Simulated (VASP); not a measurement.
# BeSiSb2 (P1) in VASP: single point with r2SCAN

Aim: the single point of BeSiSb2 with r2SCAN.

Program: VASP 6.6.1. These are calculated values, not measurements. Logs are shortened: lines on timing, memory, paths and dates and some standing lists are left out, and cuts for length are marked.

## 1. The cell of the first run

The typed cell holds 16 atoms: a = 8.244 Å, b = 8.244 Å, c = 5.779 Å, α = 90.00°, β = 90.00°, γ = 90.00°.

## 2. Single point, r2SCAN

Contents of POSCAR:

```
BeSiSb2
1.0
    8.2437011520      0.0000000000      0.0000000000
    0.0000000000      8.2437011520      0.0000000000
    0.0000000000      0.0000000000      5.7792125713
Be Sb Si
4 8 4
Direct
    0.0121008753      0.0007121801     -0.0241688635
    0.0082359851      0.4898777777      0.0104689003
    0.4879645593      0.0093780692      0.0024553518
    0.5086572066      0.4928955969      0.0109418021
    0.0116061946      0.2398222550      0.2255715608
    0.2543685126     -0.0036254347      0.7496799861
   -0.0046571315      0.7414149163      0.2331353940
    0.2634293699      0.5037668061      0.7867623736
    0.5025769280      0.2461140891      0.2281322903
    0.7265152981      0.0127147986      0.7860136557
    0.4940272488      0.7536146551      0.1980430700
    0.7491313533      0.5068364225      0.7908961547
    0.2692004427      0.2624402511      0.5075096242
    0.2537953477      0.7378270861      0.4978882442
    0.7462254983      0.2508874305      0.5103153697
    0.7383530635      0.7482807645      0.4920383123
```

Contents of INCAR.step1:

```
PREC = Accurate ; ENCUT = 520
ISMEAR = -1 ; SIGMA = 0.086
LREAL = Auto ; LASPH = True
NELM = 100 ; NBANDS = 46
GGA = PE ; ALGO = Normal
EDIFF = 1E-4 ; LWAVE = True
LCHARG = False
```

Contents of INCAR.step2:

```
PREC = Accurate ; ENCUT = 520
EDIFF = 1E-7 ; ISMEAR = -1
SIGMA = 0.086 ; LREAL = Auto
LASPH = True ; NELM = 100
ALGO = Normal ; ISIF = 2
LWAVE = False ; LCHARG = False
METAGGA = R2SCAN ; LMIXTAU = True
NBANDS = 46 ; ISTART = 1
```

Contents of KPOINTS:

```
regular mesh
0
Gamma
  2 2 2
```

Potentials or basis: VASP PAW PBE potentials, release 64 (Be, Sb, Si).

The run is started by

```bash
> cat potpaw_PBE.64/Be/POTCAR potpaw_PBE.64/Sb/POTCAR potpaw_PBE.64/Si/POTCAR > POTCAR
> cp INCAR.step1 INCAR
> mpirun -np 1 vasp_std > vasp.out
> cp INCAR.step2 INCAR
> mpirun -np 1 vasp_std > vasp.out
```

OUTCAR:

```text
PREC = Accurate
   ENCUT = 520
   EDIFF = 1E-7
   ISMEAR = -1
   LREAL = Auto
   LASPH = True
   NELM = 100
   ISIF = 2
   METAGGA = R2SCAN
   ISTART = 1

 ion  position               nearest neighbor table
   1  0.012  0.001  0.976-   6 2.39   5 2.44  10 2.60   7 2.61
   2  0.008  0.490  0.010-   5 2.41   7 2.44   8 2.47  12 2.49
   3  0.488  0.009  0.002-  10 2.33   9 2.35  11 2.39   6 2.42
   4  0.509  0.493  0.011-  12 2.36   9 2.39   8 2.40  11 2.41
   5  0.012  0.240  0.226-   2 2.41   1 2.44  13 2.68  15 2.74
   6  0.254  0.996  0.750-   1 2.39   3 2.42  14 2.58  13 2.60
   7  0.995  0.741  0.233-   2 2.44  16 2.59   1 2.61  14 2.62
   8  0.263  0.504  0.787-   4 2.40   2 2.47  14 2.55  13 2.56  11 3.67
   9  0.503  0.246  0.228-   3 2.35   4 2.39  13 2.52  15 2.59  10 3.69
  10  0.727  0.013  0.786-   3 2.33  15 2.53   1 2.60  16 2.77   9 3.69  11 3.73
  11  0.494  0.754  0.198-   3 2.39   4 2.41  14 2.63  16 2.64   8 3.67  10 3.73  12 3.75
  12  0.749  0.507  0.791-   4 2.36   2 2.49  16 2.64  15 2.66  11 3.75
  13  0.269  0.262  0.508-   9 2.52   8 2.56   6 2.60   5 2.68
  14  0.254  0.738  0.498-   8 2.55   6 2.58   7 2.62  11 2.63
  15  0.746  0.251  0.510-  10 2.53   9 2.59  12 2.66   5 2.74
  16  0.738  0.748  0.492-   7 2.59  11 2.64  12 2.64  10 2.77

  LATTYP: Found a simple tetragonal cell.
 ALAT       =     8.2437011520
 C/A-ratio  =     0.7010458609

  Lattice vectors:

 A1 = (   8.2437011520,   0.0000000000,   0.0000000000)
 A2 = (   0.0000000000,   8.2437011520,   0.0000000000)
 A3 = (   0.0000000000,   0.0000000000,   5.7792125713)

Analysis of symmetry for initial positions (statically):
=====================================================================
 Subroutine PRICEL returns:
 Original cell was already a primitive cell.

 Routine SETGRP: Setting up the symmetry group for a
 simple tetragonal supercell.

 Subroutine GETGRP returns: Found  1 space group operations
 (whereof  1 operations were pure point group operations)
 out of a pool of 16 trial point group operations.

The static configuration has the point symmetry C_1 .

Analysis of symmetry for dynamics (positions and initial velocities):
=====================================================================
 Subroutine PRICEL returns:
 Original cell was already a primitive cell.

 Routine SETGRP: Setting up the symmetry group for a
 simple tetragonal supercell.

 Subroutine GETGRP returns: Found  1 space group operations
 (whereof  1 operations were pure point group operations)
 out of a pool of 16 trial point group operations.

The dynamic configuration has the point symmetry C_1 .

 Subroutine INISYM returns: Found  1 space group operations
 (whereof  1 operations are pure point group operations),
 and found     1 'primitive' translations

----------------------------------------------------------------------------------------

                                     Primitive cell

  volume of cell :     392.7472

  direct lattice vectors                    reciprocal lattice vectors
     8.243701152  0.000000000  0.000000000     0.121304737  0.000000000  0.000000000
     0.000000000  8.243701152  0.000000000     0.000000000  0.121304737  0.000000000
     0.000000000  0.000000000  5.779212571     0.000000000  0.000000000  0.173033954

  length of vectors
     8.243701152  8.243701152  5.779212571     0.121304737  0.121304737  0.173033954

  position of ions in fractional coordinates (direct lattice)
     0.012100875  0.000712180  0.975831136
     0.008235985  0.489877778  0.010468900
     0.487964559  0.009378069  0.002455352
     0.508657207  0.492895597  0.010941802
     0.011606195  0.239822255  0.225571561
     0.254368513  0.996374565  0.749679986
[... 8 lines left out ...]
     0.746225498  0.250887431  0.510315370
     0.738353063  0.748280765  0.492038312

  ion indices of the primitive-cell ions
   primitive index   ion index
                 1           1
                 2           2
                 3           3
                 4           4
                 5           5
                 6           6
[... 8 lines left out ...]
                15          15
                16          16

----------------------------------------------------------------------------------------

 KPOINTS: regular mesh

Automatic generation of k-mesh.
 Grid dimensions read from file:
 generate k-points for:    2    2    2

 Generating k-lattice:

  Cartesian coordinates                     Fractional coordinates (reciprocal lattice)
     0.060652368  0.000000000  0.000000000     0.500000000  0.000000000  0.000000000
     0.000000000  0.060652368  0.000000000     0.000000000  0.500000000  0.000000000
     0.000000000  0.000000000  0.086516977     0.000000000  0.000000000  0.500000000

  Length of vectors
     0.060652368  0.060652368  0.086516977

  Shift w.r.t. Gamma in fractional coordinates (k-lattice)
     0.000000000  0.000000000  0.000000000

 Subroutine IBZKPT returns following result:
 ===========================================

 Found      8 irreducible k-points:

 Following reciprocal coordinates:
            Coordinates               Weight
  0.000000  0.000000  0.000000      1.000000
  0.500000  0.000000  0.000000      1.000000
  0.000000  0.500000  0.000000      1.000000
  0.500000  0.500000  0.000000      1.000000
  0.000000  0.000000  0.500000      1.000000
  0.500000  0.000000  0.500000      1.000000
  0.000000  0.500000  0.500000      1.000000
  0.500000  0.500000  0.500000      1.000000
   k-points           NKPTS =      8   k-points in BZ     NKDIM =      8   number of bands    NBANDS=     46
   number of dos      NEDOS =    301   number of ions     NIONS =     16
   total plane-waves  NPLWV = 196608
   dimension x,y,z NGX =    64 NGY =   64 NGZ =   48
   dimension x,y,z NGXF=   128 NGYF=  128 NGZF=   96
   ions per type =               4   8   4
   NGX,Y,Z   is equivalent  to a cutoff of  12.91, 12.91, 13.81 a.u.
   NGXF,Y,Z  is equivalent  to a cutoff of  25.81, 25.81, 27.62 a.u.
 SYSTEM =  unknown system
   PREC   = accura    normal or accurate (medium, high low for compatibility)
   ISTART =      1    job   : 0-new  1-cont  2-samecut
   ICHARG =      0    charge: 1-file 2-atom 10-const
   ISPIN  =      1    spin polarized calculation?
   LNONCOLLINEAR =      F non collinear calculations
   LSORBIT =      F    spin-orbit coupling
   LASPH  =      T    aspherical Exc in radial PAW
   ENCUT  =  520.0 eV  38.22 Ry    6.18 a.u.  15.33 15.33 10.75*2*pi/ulx,y,z
   NELM   =    100;   NELMIN=  2; NELMDL=  0     # of ELM steps
   EDIFF  = 0.1E-06   stopping-criterion for ELM
   LREAL  =      T    real-space projection
   EDIFFG = 0.1E-05   stopping-criterion for IOM
   NSW    =      0    number of steps for IOM
   IBRION =     -1    ionic relax: 0-MD 1-quasi-New 2-CG
   NFREE  =      0    steps in history (QN), initial steepest desc. (CG)
   ISIF   =      2    stress and relaxation
   ISYM   =      2    0-nonsym 1-usesym 2-fastsym
   POTIM  = 0.5000    time-step for ionic-motion
   TEBEG  =    0.0;   TEEND  =   0.0 temperature during run
   PSTRESS=    0.0 pullay stress
   NELECT =      64.0000    total number of electrons
   NUPDOWN=      -1.0000    fix difference up-down
   EMIN   =  10.00;   EMAX   =-10.00  energy-range for DOS
   EFERMI =   0.00;   METHOD = LEGACY
   ISMEAR =    -1;   SIGMA  =   0.09  broadening in eV -4-tet -1-fermi 0-gaus
   EFERMI_NEDOS =   21; number of points for ismear=-14 and -15
   IALGO  =     38    algorithm
   IMIX   =      4    mixing-type and parameters
     AMIX     =   0.40;   BMIX     =  1.00
     AMIX_MAG =   1.60;   BMIX_MAG =  1.00
  volume/ion in A,a.u.               =      24.55       165.65
  Fermi-wavevector in a.u.,A,eV,Ry     =   0.894191  1.689777 10.878920  0.799578
  Thomas-Fermi vector in A             =   2.016365
   LORBIT       =      0    0 simple, 1 ext, 2 COOP (PROOUT), +10 PAW based schemes
   METAGGA = R2SCAN    functional components
   LHFCALC =     F    Hartree Fock is set to
   AEXX    =    0.0000 exact exchange contribution
   IVDW    =     0    specifies the selected vdW correction
   LEPSILON=     F    determine dielectric tensor
   LRPA    =     F    only Hartree local field effects (RPA)
 non-spin polarized calculation
  energy-cutoff  :      520.00
  volume of cell :      392.75
 maximum number of plane-waves:     10622
 NGX is ok and might be reduce to    64
   NGX = 31   NGY = 31   NGZ = 21

 number of electron      64.0000001 magnetization

 Free energy of the ion-electron system (eV)
  ---------------------------------------------------
  ext. energy  EPLUGINS =         0.00000000
  ---------------------------------------------------
  free energy    TOTEN  =      -256.15617775 eV

  energy without entropy =     -256.09974846  energy(sigma->0) =     -256.12796311

 E-fermi :   5.6821     XC(G=0):  -9.5130

 val. band max:        5.6542445689   @ k =   0.0000   0.0000   0.0000
 cond. band min:       5.7066966324   @ k =   0.0000   0.0000   0.0000
 fundamental gap:      0.0524520635
 Fermi energy:         5.6820911851

 k-point     1 :       0.0000    0.0000    0.0000
  band No.  band energies     occupation
      1      -6.8918      2.00000
      2      -5.5710      2.00000
      3      -5.4974      2.00000
      4      -4.6806      2.00000
      5      -4.5687      2.00000
      6      -3.9771      2.00000
[... 36 lines left out ...]
     43       8.4753      0.00000
     44       8.8362      0.00000

 k-point     2 :       0.5000    0.0000    0.0000
  band No.  band energies     occupation
      1      -6.6010      2.00000
      2      -6.2236      2.00000
      3      -5.1911      2.00000
      4      -4.8192      2.00000
      5      -4.4990      2.00000
      6      -4.1704      2.00000
[... 36 lines left out ...]
     43       8.7682      0.00000
     44       8.9413      0.00000

 k-point     3 :       0.0000    0.5000    0.0000
  band No.  band energies     occupation
      1      -6.4735      2.00000
      2      -6.3927      2.00000
      3      -5.0846      2.00000
      4      -4.9605      2.00000
      5      -4.3185      2.00000
      6      -4.2734      2.00000
[... 36 lines left out ...]
     43       8.7639      0.00000
     44       8.7987      0.00000

 k-point     4 :       0.5000    0.5000    0.0000
  band No.  band energies     occupation
      1      -6.1993      2.00000
      2      -6.0811      2.00000
      3      -5.7825      2.00000
      4      -5.7103      2.00000
      5      -4.0129      2.00000
      6      -3.8910      2.00000
[... 36 lines left out ...]
     43       9.8286      0.00000
     44       9.8927      0.00000

 k-point     5 :       0.0000    0.0000    0.5000
  band No.  band energies     occupation
      1      -6.2326      2.00000
      2      -5.5520      2.00000
      3      -5.3322      2.00000
      4      -5.2805      2.00000
      5      -4.5516      2.00000
      6      -4.4109      2.00000
[... 36 lines left out ...]
     43       9.0997      0.00000
     44       9.2650      0.00000

 k-point     6 :       0.5000    0.0000    0.5000
  band No.  band energies     occupation
      1      -6.0164      2.00000
      2      -5.6349      2.00000
      3      -5.3320      2.00000
      4      -4.9722      2.00000
      5      -4.9237      2.00000
      6      -4.5774      2.00000
[... 36 lines left out ...]
     43       9.0100      0.00000
     44       9.1923      0.00000

 k-point     7 :       0.0000    0.5000    0.5000
  band No.  band energies     occupation
      1      -5.8899      2.00000
      2      -5.7825      2.00000
      3      -5.2553      2.00000
      4      -5.1341      2.00000
      5      -4.8544      2.00000
      6      -4.7288      2.00000
[... 36 lines left out ...]
     43       9.0815      0.00000
     44       9.2126      0.00000

 k-point     8 :       0.5000    0.5000    0.5000
  band No.  band energies     occupation
      1      -5.6729      2.00000
      2      -5.5207      2.00000
      3      -5.2205      2.00000
      4      -5.1872      2.00000
      5      -4.9874      2.00000
      6      -4.9414      2.00000
[... 36 lines left out ...]
     43       9.7438      0.00000
     44       9.8685      0.00000
 [bands above 44 left out]

------------------------ aborting loop because EDIFF is reached ----------------------------------------

  FORCE on cell =-STRESS in cart. coord.  units (eV):
  Direction    XX          YY          ZZ          XY          YZ          ZX
  --------------------------------------------------------------------------------------
  -------------------------------------------------------------------------------------
  Total        1.4178749      2.5515082      0.2296003     -0.0140138     -0.7056503     -1.6560244
  in kB        5.7840943     10.4086501      0.9366338     -0.0571680     -2.8786373     -6.7556035
  external PRESSURE =       5.7097927 kB  Pullay stress =       0.0000000 kB

 VOLUME and BASIS-vectors are now :
 -----------------------------------------------------------------------------
  energy-cutoff  :      520.00
  volume of cell :      392.75
      direct lattice vectors                 reciprocal lattice vectors
     8.243701152  0.000000000  0.000000000     0.121304737  0.000000000  0.000000000
     0.000000000  8.243701152  0.000000000     0.000000000  0.121304737  0.000000000
     0.000000000  0.000000000  5.779212571     0.000000000  0.000000000  0.173033954

 POSITION                                       TOTAL-FORCE (eV/Angst)
 -----------------------------------------------------------------------------------
      0.09976      0.00587      5.63954        -0.819603     -0.436332      0.459120
      0.06789      4.03841      0.06050        -0.170769      0.215166     -0.184486
      4.02263      0.07731      0.01419        -0.360220     -0.379090     -0.051880
      4.19322      4.06328      0.06324        -0.177862      0.216225     -0.032483
      0.09568      1.97702      1.30363        -0.245220      0.178628      0.570777
      2.09694      8.21381      4.33256        -0.102480      0.279172      0.368203
[... 8 lines left out ...]
      6.15166      2.06824      2.94922         0.704411      0.468596     -0.386312
      6.08676      6.16860      2.84359        -0.024743      0.554359      0.616884
 -----------------------------------------------------------------------------------
    total drift:                               -0.003478      0.002479     -0.005813

  FREE ENERGIE OF THE ION-ELECTRON SYSTEM (eV)
  ---------------------------------------------------
  free  energy   TOTEN  =      -256.1561777490 eV

  energy  without entropy=     -256.0997484648  energy(sigma->0) =     -256.12796311
```

Run time: 5.4 min. Hardware: 1 thread of Intel Xeon 6975P-C (Granite Rapids), shared host; peak memory 0.55 GiB.

What came out:

| Item | Value |
| --- | --- |
| Free energy | -256.1562 eV |
| Pressure | 0.6 GPa |
| Largest force | 1.920 eV/Å |
| Band gap on the k mesh | 0.05 eV |

Forces on the atoms (eV/Å):
```
Be  -0.820 -0.436  0.459
Be  -0.171  0.215 -0.184
Be  -0.360 -0.379 -0.052
Be  -0.178  0.216 -0.032
Sb  -0.245  0.179  0.571
Sb  -0.102  0.279  0.368
Sb   0.262  0.433 -0.349
Sb  -0.401 -0.221  0.244
Sb   0.308  0.518 -0.018
Sb   1.577 -0.998 -0.454
Sb   0.048 -0.361  0.819
Sb   0.545 -0.344 -0.766
Si  -1.098 -0.616 -0.266
Si  -0.044  0.491 -0.570
Si   0.704  0.469 -0.386
Si  -0.025  0.554  0.617
```

Caveat: the k points lie up to 0.54 Å⁻¹ apart; the PAW data sets were made with another functional, which shifts forces and pressure a little; spin-orbit coupling is left out, which moves the levels of the heavy elements.
